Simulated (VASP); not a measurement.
Write the native input for VASP 6.6.1 that does the following.

* Task: single point
* Functional: PBEsol
* Potentials or basis: VASP PAW PBE potentials, release 64 (Sc_sv)
* Cutoff: 500 eV
* k mesh: 15 × 15 × 15
* Occupations: fermi-dirac, width 0.05 eV
* Spin: no spin polarisation
* Dipole correction: no
* Further INCAR settings: ALGO = Normal; EDIFF = 1e-06; NBANDS = 12

The structure of Sc lies in POSCAR:

```
Sc
1.0
    0.0000000000      2.2760934531      2.2760934531
    2.2760934531      0.0000000000      2.2760934531
    2.2760934531      2.2760934531      0.0000000000
Sc
1
Direct
    0.0000000000      0.0000000000      0.0000000000
```

This isn't the form of Sc at room conditions, which is hcp.

These files were run (other wordings do the same):

INCAR

```
PREC = Accurate
ENCUT = 500
EDIFF = 1E-6
ISMEAR = -1
SIGMA = 0.05
LREAL = F
LASPH = T
NELM = 120
ALGO = Normal
ISIF = 2
LWAVE = F
LCHARG = F
GGA = PS
NBANDS = 12
GGA_COMPAT = F
```

KPOINTS

```
regular mesh
0
Gamma
  15 15 15
```

Potentials or basis: VASP PAW PBE potentials, release 64 (Sc_sv).

The run is started by

```bash
$ cat potpaw_PBE.64/Sc_sv/POTCAR > POTCAR
$ mpirun -np 1 vasp_std > vasp.out
```

Results of the run:

| Property | Result |
| --- | --- |
| Pressure | 0.0 GPa |
| Band gap on the k mesh | zero (an odd number of electrons rules out a gap without spin polarisation) |

Caveat: the PAW data sets were made with another functional, which shifts forces and pressure a little.

Run time: 27 s on 1 thread of Intel Xeon 8481C, on a shared host, peak memory 0.15 GiB.
